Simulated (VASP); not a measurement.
Wanted: the native input for a VASP 6.6.1 run.

```
Task                   : relaxation of cell and atoms
Functional             : r2SCAN
Potentials or basis    : VASP PAW PBE potentials, release 64 (K_sv, I)
Cutoff                 : 600 eV
k mesh                 : 6 × 6 × 6
Occupations            : gaussian, width 0.01 eV
Spin                   : no spin polarisation
Target pressure        : 2 GPa
Dipole correction      : no
Further INCAR settings : ALGO = Normal; EDIFF = 1e-06; IBRION = 2; EDIFFG = -0.002; NSW = 100; ISIF = 3
```

Crystal: KI.

```
CELL_PARAMETERS angstrom
3.54595 3.54595 0.00000
-3.54595 3.54595 0.00000
0.00000 3.54595 3.54595
ATOMIC_POSITIONS crystal
K 0.00000 0.00000 0.00000
I 0.50000 0.50000 0.00000
```

These files were run (other wordings do the same):

POSCAR

```
KI
1.0
    3.5459548430      3.5459548430      0.0000000000
   -3.5459548430      3.5459548430      0.0000000000
    0.0000000000      3.5459548430      3.5459548430
K I
1 1
Direct
    0.0000000000      0.0000000000      0.0000000000
    0.5000000000      0.5000000000      0.0000000000
```

INCAR.step1

```
PREC = Accurate
ENCUT = 600
ISMEAR = 0
SIGMA = 0.01
LREAL = False
LASPH = True
NELM = 60
GGA = PE
ALGO = Normal
EDIFF = 1E-4
LWAVE = True
LCHARG = False
```

INCAR.step2

```
PREC = Accurate
ENCUT = 600
EDIFF = 1E-6
ISMEAR = 0
SIGMA = 0.01
LREAL = False
LASPH = True
NELM = 60
ALGO = Normal
ISIF = 3
LWAVE = False
LCHARG = False
METAGGA = R2SCAN
LMIXTAU = True
IBRION = 2
NSW = 100
EDIFFG = -0.002
PSTRESS = 20.0
ISTART = 1
```

KPOINTS

```
Automatic mesh
0
Gamma
  6 6 6
```

Potentials or basis: VASP PAW PBE potentials, release 64 (K_sv, I).

Command:

```sh
$ cat potpaw_PBE.64/K_sv/POTCAR potpaw_PBE.64/I/POTCAR > POTCAR
$ cp INCAR.step1 INCAR
$ mpirun -np 1 vasp_std > vasp.out
$ cp INCAR.step2 INCAR
$ mpirun -np 1 vasp_std > vasp.out
```

It gave:

* Relaxed volume: 39.63 Å³/atom
* Relaxed cell: a = 4.822 Å, b = 4.822 Å, c = 4.822 Å, α = 60.00°, β = 60.00°, γ = 90.00°
* Space group after relaxing (to 0.1 Å): Fm-3m (No. 225)
* Energy change on relaxing (the run minimises the enthalpy): +27.7 meV/atom
* Ionic steps: 5
* Pressure after relaxing: 2.0 GPa
* Band gap on the k mesh: 4.91 eV

Caveat: the cell is relaxed towards a set pressure, so the run minimises the enthalpy, not the energy; the PAW data sets were made with another functional, which shifts forces and pressure a little; spin-orbit coupling is left out, which moves the levels of the heavy elements.

It took 2.6 min on 1 thread of Intel(R) Xeon(R) 6975P-C (Granite Rapids), on a shared host, peak memory 0.28 GiB.
